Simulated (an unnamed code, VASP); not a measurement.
## CdS: VASP beside the unnamed code

```
Cd S
1.0
     4.19099    0.00000    0.00000
    -2.09549    3.62950    0.00000
     0.00000    0.00000   27.37134
Cd S
8 8
Direct
  0.00000 0.00000 0.00007
  0.33333 0.66667 0.12493
  0.66667 0.33333 0.24995
  0.00000 0.00000 0.37497
  0.33333 0.66667 0.50007
  0.00000 0.00000 0.62493
  0.66667 0.33333 0.74995
  0.33333 0.66667 0.87497
  0.00000 0.00000 0.09385
  0.33333 0.66667 0.21871
  0.66667 0.33333 0.34374
  0.00000 0.00000 0.46877
  0.33333 0.66667 0.59385
  0.00000 0.00000 0.71871
  0.66667 0.33333 0.84374
  0.33333 0.66667 0.96877
```

Alike in both runs: task single point; functional PBE; dispersion D3(BJ); k mesh 9 × 9 × 1; occupations gaussian, width 0.03 eV; no spin polarisation.

|  | VASP | unnamed code |
| --- | --- | --- |
| version | VASP 6.6.1 | unnamed code |
| potentials or method | VASP PAW PBE potentials, release 64 (Cd, S) | scalar-relativistic, plane waves, PAW |
| plane-wave cutoff (eV) | 400 | 420 |
| valence electrons in the cell | 144 | 208 |

|  | VASP | unnamed code | unnamed code less VASP |
| --- | --- | --- | --- |
| gap on the k mesh at the Fermi level (eV) | 1.06 | 1.06 | -0.001 |
| least direct gap on the mesh (eV) | 1.06 | 1.06 | -0.001 |

VASP's potentials hold 144 valence electrons a cell and the unnamed code's 208, so a difference there can come from the potentials and not from the codes.

Time and hardware:

- unnamed code: 7.8 s of wall time on 4 threads of an Intel Xeon 6975P-C (Granite Rapids), started by `dft run input.yaml --threads 4 --pin off --max-ram 10240MiB --backend cpu --events-out ev --progress --plain --runs-dir out`.

Each time is that of a single run on a shared host, so it is rough. A run may also have computed things that aren't shown. The unnamed code was a development build.
